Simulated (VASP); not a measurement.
# Zn2B3 (P-6m2) in VASP: relaxation of cell and atoms with PBE

Aim: the relaxation of cell and atoms of Zn2B3 with PBE.

Everything below comes from runs of VASP 6.6.1. Logs are shortened: lines on timing, memory, paths and dates and some standing lists are left out, and cuts for length are marked.

### 1 The cell of the first run

Symmetry: P-6m2, No. 187, hexagonal system. Conventional cell: a = 3.493 Å, b = 3.493 Å, c = 4.927 Å, α = 90.00°, β = 90.00°, γ = 120.00°. Within 2.8 Å of Zn (site symmetry -6m2) lie 3 Zn at 2.02 Å and 8 B at 2.46 to 2.73 Å. Within 2.4 Å of Zn (site symmetry -6m2) lie 2 B at 1.84 Å and 3 Zn at 2.02 Å. Within 1.7 Å of B (site symmetry 3m) lie 1 B at 1.25 Å. B (site symmetry -6m2) has 6 B at 2.11 Å and 2 Zn at 2.46 Å within 2.8 Å.

The cell was generated, and may not be a known phase.

### 2 Relaxation of cell and atoms, PBE

Contents of INCAR:

```
  ALGO = Normal
  EDIFF = 1E-7
  EDIFFG = -0.08
  ENCUT = 500
  GGA = PE
  GGA_COMPAT = False
  IBRION = 2
  ISIF = 3
  ISMEAR = 0
  LASPH = True
  LCHARG = False
  LREAL = False
  LWAVE = False
  NELM = 120
  NELMIN = 4
  NSW = 36
  PREC = Accurate
  SIGMA = 0.2
```

Contents of KPOINTS:

```
k-points
0
Gamma
  5 5 3
```

Contents of POSCAR:

```
Zn2B3
1.0
    3.4927545500      0.0000000000      0.0000000000
   -1.7463772700      3.0248141700      0.0000000000
    0.0000000000      0.0000000000      4.9266880700
Zn B
2 3
Direct
    0.0000000000      0.0000000000      0.0000000000
    0.6666666700      0.3333333300      0.0000000000
    0.6666666700      0.3333333300      0.3729506100
    0.6666666700      0.3333333300      0.6270493900
    0.0000000000      0.0000000000      0.5000000000
```

Potentials or basis: VASP PAW PBE potentials, release 64 (Zn, B).

Run with:

```
$ cat potpaw_PBE.64/Zn/POTCAR potpaw_PBE.64/B/POTCAR > POTCAR
$ mpirun -np 1 vasp_std > vasp.out
```

OUTCAR:

```text
EDIFF = 1E-7
   EDIFFG = -0.08
   ENCUT = 500
   GGA = PE
   IBRION = 2
   ISIF = 3
   ISMEAR = 0
   LASPH = True
   LREAL = False
   NELM = 120
   NELMIN = 4
   NSW = 36
   PREC = Accurate

 ion  position               nearest neighbor table
   1  0.000  0.000  0.000-   2 2.02   2 2.02   2 2.02   5 2.46   5 2.46
   2  0.667  0.333  0.000-   3 1.84   4 1.84   1 2.02   1 2.02   1 2.02
   3  0.667  0.333  0.373-   4 1.25   2 1.84   5 2.11   5 2.11   5 2.11
   4  0.667  0.333  0.627-   3 1.25   2 1.84   5 2.11   5 2.11   5 2.11
   5  0.000  0.000  0.500-   3 2.11   4 2.11   3 2.11   4 2.11   3 2.11   4 2.11   1 2.46   1 2.46

  LATTYP: Found a hexagonal cell.
 ALAT       =     3.4927545500
 C/A-ratio  =     1.4105451727

  Lattice vectors:

 A1 = (   3.4927545500,   0.0000000000,   0.0000000000)
 A2 = (  -1.7463772700,   3.0248141700,   0.0000000000)
 A3 = (   0.0000000000,   0.0000000000,   4.9266880700)

Analysis of symmetry for initial positions (statically):
=====================================================================
 Subroutine PRICEL returns:
 Original cell was already a primitive cell.

 Routine SETGRP: Setting up the symmetry group for a
 hexagonal supercell.

 Subroutine GETGRP returns: Found 12 space group operations
 (whereof 12 operations were pure point group operations)
 out of a pool of 24 trial point group operations.

The static configuration has the point symmetry D_3h.

Analysis of symmetry for dynamics (positions and initial velocities):
=====================================================================
 Subroutine PRICEL returns:
 Original cell was already a primitive cell.

 Routine SETGRP: Setting up the symmetry group for a
 hexagonal supercell.

 Subroutine GETGRP returns: Found 12 space group operations
 (whereof 12 operations were pure point group operations)
 out of a pool of 24 trial point group operations.

The dynamic configuration has the point symmetry D_3h.

 Subroutine INISYM returns: Found 12 space group operations
 (whereof 12 operations are pure point group operations),
 and found     1 'primitive' translations

----------------------------------------------------------------------------------------

                                     Primitive cell

  volume of cell :      52.0501

  direct lattice vectors                    reciprocal lattice vectors
     3.492754550  0.000000000  0.000000000     0.286306978  0.165299410  0.000000000
    -1.746377270  3.024814170  0.000000000     0.000000000  0.330598822  0.000000000
     0.000000000  0.000000000  4.926688070     0.000000000  0.000000000  0.202976114

  length of vectors
     3.492754550  3.492754548  4.926688070     0.330598821  0.330598822  0.202976114

  position of ions in fractional coordinates (direct lattice)
     0.000000000  0.000000000  0.000000000
     0.666666670  0.333333330  0.000000000
     0.666666670  0.333333330  0.372950610
     0.666666670  0.333333330  0.627049390
     0.000000000  0.000000000  0.500000000

  ion indices of the primitive-cell ions
   primitive index   ion index
                 1           1
                 2           2
                 3           3
                 4           4
                 5           5

----------------------------------------------------------------------------------------

 KPOINTS: k-points

Automatic generation of k-mesh.
 Grid dimensions read from file:
 generate k-points for:    5    5    3

 Generating k-lattice:

  Cartesian coordinates                     Fractional coordinates (reciprocal lattice)
     0.057261396  0.033059882  0.000000000     0.200000000  0.000000000  0.000000000
     0.000000000  0.066119764  0.000000000     0.000000000  0.200000000  0.000000000
     0.000000000  0.000000000  0.067658705     0.000000000  0.000000000  0.333333333

  Length of vectors
     0.066119764  0.066119764  0.067658705

  Shift w.r.t. Gamma in fractional coordinates (k-lattice)
     0.000000000  0.000000000  0.000000000

 Subroutine IBZKPT returns following result:
 ===========================================

 Found     10 irreducible k-points:

 Following reciprocal coordinates:
            Coordinates               Weight
  0.000000  0.000000  0.000000      1.000000
  0.200000 -0.000000  0.000000      6.000000
  0.400000 -0.000000  0.000000      6.000000
  0.200000  0.200000  0.000000      6.000000
  0.400000  0.200000  0.000000      6.000000
  0.000000  0.000000  0.333333      2.000000
  0.200000 -0.000000  0.333333     12.000000
  0.400000 -0.000000  0.333333     12.000000
  0.200000  0.200000  0.333333     12.000000
  0.400000  0.200000  0.333333     12.000000
   k-points           NKPTS =     10   k-points in BZ     NKDIM =     10   number of bands    NBANDS=     20
   number of dos      NEDOS =    301   number of ions     NIONS =      5
   total plane-waves  NPLWV =  28224
   dimension x,y,z NGX =    28 NGY =   28 NGZ =   36
   dimension x,y,z NGXF=    56 NGYF=   56 NGZF=   72
   ions per type =               2   3
   NGX,Y,Z   is equivalent  to a cutoff of  13.33, 13.33, 12.15 a.u.
   NGXF,Y,Z  is equivalent  to a cutoff of  26.65, 26.65, 24.30 a.u.
 SYSTEM =  unknown system
   PREC   = accura    normal or accurate (medium, high low for compatibility)
   ISTART =      0    job   : 0-new  1-cont  2-samecut
   ICHARG =      2    charge: 1-file 2-atom 10-const
   ISPIN  =      1    spin polarized calculation?
   LNONCOLLINEAR =      F non collinear calculations
   LSORBIT =      F    spin-orbit coupling
   LASPH  =      T    aspherical Exc in radial PAW
   ENCUT  =  500.0 eV  36.75 Ry    6.06 a.u.   6.37  6.37  8.98*2*pi/ulx,y,z
   NELM   =    120;   NELMIN=  4; NELMDL= -5     # of ELM steps
   EDIFF  = 0.1E-06   stopping-criterion for ELM
   LREAL  =      F    real-space projection
   EDIFFG = -.8E-01   stopping-criterion for IOM
   NSW    =     36    number of steps for IOM
   IBRION =      2    ionic relax: 0-MD 1-quasi-New 2-CG
   NFREE  =      1    steps in history (QN), initial steepest desc. (CG)
   ISIF   =      3    stress and relaxation
   ISYM   =      2    0-nonsym 1-usesym 2-fastsym
   POTIM  = 0.5000    time-step for ionic-motion
   TEBEG  =    0.0;   TEEND  =   0.0 temperature during run
   PSTRESS=    0.0 pullay stress
   NELECT =      33.0000    total number of electrons
   NUPDOWN=      -1.0000    fix difference up-down
   EMIN   =  10.00;   EMAX   =-10.00  energy-range for DOS
   EFERMI =   0.00;   METHOD = LEGACY
   ISMEAR =     0;   SIGMA  =   0.20  broadening in eV -4-tet -1-fermi 0-gaus
   EFERMI_NEDOS =   21; number of points for ismear=-14 and -15
   IALGO  =     38    algorithm
   IMIX   =      4    mixing-type and parameters
     AMIX     =   0.40;   BMIX     =  1.00
     AMIX_MAG =   1.60;   BMIX_MAG =  1.00
  volume/ion in A,a.u.               =      10.41        70.25
  Fermi-wavevector in a.u.,A,eV,Ry     =   1.406389  2.657690 26.911381  1.977931
  Thomas-Fermi vector in A             =   2.528754
   LORBIT       =      0    0 simple, 1 ext, 2 COOP (PROOUT), +10 PAW based schemes
   GGA     = PE    functional components
   LHFCALC =     F    Hartree Fock is set to
   AEXX    =    0.0000 exact exchange contribution
   IVDW    =     0    specifies the selected vdW correction
   LEPSILON=     F    determine dielectric tensor
   LRPA    =     F    only Hartree local field effects (RPA)
 conjugate gradient relaxation of ions
 non-spin polarized calculation
 Gauss-broadening in eV      SIGMA  =   0.20
  energy-cutoff  :      500.00
  volume of cell :       52.05
 maximum number of plane-waves:      1337
 NGX is ok and might be reduce to    28

--------------------------------------- Ionic step        1  -------------------------------------------

 number of electron      32.9999984 magnetization

 Free energy of the ion-electron system (eV)
  ---------------------------------------------------
  ext. energy  EPLUGINS =         0.00000000
  ---------------------------------------------------
  free energy    TOTEN  =       -12.28270072 eV

  energy without entropy =      -12.27230116  energy(sigma->0) =      -12.27750094

------------------------ aborting loop because EDIFF is reached ----------------------------------------

  FORCE on cell =-STRESS in cart. coord.  units (eV):
  Direction    XX          YY          ZZ          XY          YZ          ZX
  --------------------------------------------------------------------------------------
  -------------------------------------------------------------------------------------
  Total       10.3361672     10.3361672     32.4097909      0.0000000      0.0000000      0.0000000
  in kB      318.1619766    318.1619767    997.6196147      0.0000005      0.0000000      0.0000000
  external PRESSURE =     544.6478560 kB  Pullay stress =       0.0000000 kB
[... 98 lines left out ...]
  FREE ENERGIE OF THE ION-ELECTRON SYSTEM (eV)
  ---------------------------------------------------
  free  energy   TOTEN  =        -6.9863675262 eV

  energy  without entropy=       -6.9461249183  energy(sigma->0) =       -6.96624622

 E-fermi :   4.7668     XC(G=0): -11.3220

 val. band max:        3.9762847383   @ k =   0.2000   0.2000   0.0000
 cond. band min:       4.8682930354   @ k =   0.4000   0.2000   0.0000
 fundamental gap:      0.8920082971
 Fermi energy:         4.7668210306

 k-point     1 :       0.0000    0.0000    0.0000
  band No.  band energies     occupation
      1      -8.9187      2.00000
      2      -6.2426      2.00000
      3      -5.3436      2.00000
      4      -5.3436      2.00000
      5      -5.1733      2.00000
      6      -5.1733      2.00000
[... 219 lines left out ...]
     19       7.8218      0.00000
     20       9.2772      0.00000

 E-fermi :   1.5779     XC(G=0):  -9.6105

 val. band max:        1.5553207316   @ k =   0.2000   0.2000   0.3333
 cond. band min:       1.6566819461   @ k =   0.2000  -0.0000   0.3333
 fundamental gap:      0.1013612145
 Fermi energy:         1.5779137488

 k-point     1 :       0.0000    0.0000    0.0000
  band No.  band energies     occupation
      1      -8.9038      2.00000
      2      -7.1221      2.00000
      3      -6.5807      2.00000
      4      -6.5807      2.00000
      5      -6.4311      2.00000
      6      -6.4311      2.00000
[... 219 lines left out ...]
     19       3.6950      0.00000
     20       4.3854      0.00000

[... ionic steps 4 to 14 ...]

--------------------------------------- Ionic step       15  -------------------------------------------

 number of electron      32.9999977 magnetization

------------------------ aborting loop because EDIFF is reached ----------------------------------------
[... 73 lines left out ...]
--------------------------------------- Ionic step       17  -------------------------------------------

 number of electron      32.9999978 magnetization

 Free energy of the ion-electron system (eV)
  ---------------------------------------------------
  ext. energy  EPLUGINS =         0.00000000
  ---------------------------------------------------
  free energy    TOTEN  =       -15.62456065 eV

  energy without entropy =      -15.61043860  energy(sigma->0) =      -15.61749963

 E-fermi :   2.5672     XC(G=0): -10.1554

 val. band max:        2.3456806446   @ k =   0.2000   0.2000   0.3333
 cond. band min:       2.6168927209   @ k =   0.2000  -0.0000   0.0000
 fundamental gap:      0.2712120762
 Fermi energy:         2.5672130362

 k-point     1 :       0.0000    0.0000    0.0000
  band No.  band energies     occupation
      1      -9.1114      2.00000
      2      -6.5303      2.00000
      3      -5.9104      2.00000
      4      -5.9103      2.00000
      5      -5.8906      2.00000
      6      -5.8906      2.00000
[... 251 lines left out ...]
  FREE ENERGIE OF THE ION-ELECTRON SYSTEM (eV)
  ---------------------------------------------------
  free  energy   TOTEN  =       -15.6245606497 eV

  energy  without entropy=      -15.6104386030  energy(sigma->0) =      -15.61749963

 reached required accuracy - stopping structural energy minimisation
```

Run time: 4.9 min. Hardware: 1 thread of Intel Xeon 8481C, shared host; peak memory 0.17 GiB.

What came out:

```yaml
Free_energy: -15.6246 eV
Relaxed_volume: 13.84 Å³/atom
Relaxed_cell: a = 3.835 Å, b = 3.835 Å, c = 5.433 Å, α = 90.00°, β = 90.00°, γ = 120.00°
Space_group_after_relaxing_to_0.1_Å: P-6m2 (No. 187)
Pressure_after_relaxing: 0.2 GPa
Largest_force_after_relaxing: 0.031 eV/Å
Band_gap_on_the_k_mesh: zero (an odd number of electrons rules out a gap without spin polarisation)
```

Forces on the atoms (eV/Å):
```
Zn   0.000  0.000  0.000
Zn   0.000  0.000  0.000
B    0.000  0.000 -0.031
B    0.000  0.000  0.031
B    0.000  0.000  0.000
```

Stress tensor (GPa, compression positive):
```
0.03 0.00 0.00
0.00 0.03 0.00
0.00 0.00 0.66
```

Final structure:
```xyz
5
Lattice="3.8354 0.0000 0.0000 -1.9177 3.3215 0.0000 0.0000 0.0000 5.4332" Properties=species:S:1:pos:R:3 pbc="T T T"
Zn    0.0000    0.0000    0.0000
Zn    1.9177    1.1072    0.0000
B     1.9177    1.1072    1.9338
B     1.9177    1.1072    3.4994
B     3.8354    0.0000    2.7166
```

Caveat: the k points lie up to 0.39 Å⁻¹ apart in the final cell, too coarse for converged energies and pressures of a metal; the volume moved by over 15 % at a fixed basis, so the end points are rough; an odd number of electrons without spin polarisation forces a metal; a magnetic or distorted state may lie lower.

The gap in the log of VASP goes by the Fermi energy; the results here count the filled bands.